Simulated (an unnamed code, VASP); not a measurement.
# One calculation of YPt3F2, two programs

Contents of INCAR:

```
PREC = Accurate ; ENCUT = 700
EDIFF = 1E-7 ; ISMEAR = 0
SIGMA = 0.1 ; LREAL = False
LASPH = True ; NELM = 120
ALGO = Normal ; ISIF = 3
LWAVE = False ; LCHARG = False
GGA = PE ; IBRION = 2
NSW = 90 ; EDIFFG = -0.04
GGA_COMPAT = False ; NELMIN = 4
```

File KPOINTS:

```
regular mesh
0
Gamma
  3 3 6
```

Contents of POSCAR:

```
YPt3F2
1.0
    5.7815834900      0.0000000000      0.0000000000
   -2.8907917400      5.0069981700      0.0000000000
    0.0000000000      0.0000000000      3.1738097700
Y Pt F
1 3 2
Direct
    0.0000000000      0.0000000000      0.0000000000
    0.5000000000      0.0000000000      0.5000000000
    0.5000000000      0.5000000000      0.5000000000
    0.0000000000      0.5000000000      0.5000000000
    0.3333333300      0.6666666700      0.0000000000
    0.6666666700      0.3333333300      0.0000000000
```

Input for the unnamed code:

```yaml
crystal:
  lattice:
    - [5.78158349, 0.0, 0.0]
    - [-2.89079174, 5.00699817, 0.0]
    - [0.0, 0.0, 3.17380977]
  atoms:
    - { symbol: "Y", position: [0.0, 0.0, 0.0] }
    - { symbol: Pt, position: [0.5, 0.0, 0.5] }
    - { symbol: Pt, position: [0.5, 0.5, 0.5] }
    - { symbol: Pt, position: [0.0, 0.5, 0.5] }
    - { symbol: F, position: [0.33333333, 0.66666667, 0.0] }
    - { symbol: F, position: [0.66666667, 0.33333333, 0.0] }
basis:
  ecutwfc: 420
kpoints:
  mp_grid: { grid: [3, 3, 6] }
hamiltonian:
  xc: pbe
scf:
  occupations: { method: gaussian, width: 0.1 }
  lower_state_search: "off"
output:
  forces: true
  stress: true
  eigenvalues: true
relax:
  adjacent_minimum: "off"
  f_tol: 0.04
  max_steps: 70
  cell: { stress_tol: 0.4 }
```

Change from the starting cell: species swapped into the DyB2Ru3 type (P6/mmm, No. 191).

Alike in both runs: task relaxation of cell and atoms; functional PBE; k mesh 3 × 3 × 6; occupations gaussian, width 0.1 eV; no spin polarisation.

|  | VASP | unnamed code |
| --- | --- | --- |
| version | VASP 6.6.1 | unnamed code |
| potentials or method | VASP PAW PBE potentials, release 64 (Y_sv, Pt_sv_GW, F) | scalar-relativistic, plane waves, PAW |
| plane-wave cutoff (eV) | 700 | 420 |
| valence electrons in the cell | 79 | 79 |

```csv
,VASP,unnamed code,unnamed code less VASP
"gap on the k mesh at the Fermi level, each at its own relaxed structure (eV)",none,none,-
relaxed volume (Å³/atom),17.18,19.08,+1.896
relaxed length of the cell vector where the two differ most in proportion (Å),4.712,5.499,+0.7872
```

A gap of «none» marks a metal or a gap that the smearing closes. One of these differences is far larger than is usual between the two programs; its cause wasn't traced.

The k mesh is coarse, so the values compare programs but aren't converged. Spin-orbit coupling is off throughout.

Run times:

- unnamed code: 80 s of wall time on 1 thread of an Arm Neoverse V2, started by `dft run input.yaml --threads 1 --pin off --max-ram 2048MiB --backend cpu --events-out ev --progress --plain --runs-dir out`.

Each run was timed once on a host shared with other jobs, which can slow it. The unnamed code's time covers its whole relaxation, of 26 steps. The unnamed code was a development build. These times show the scale of the cost.
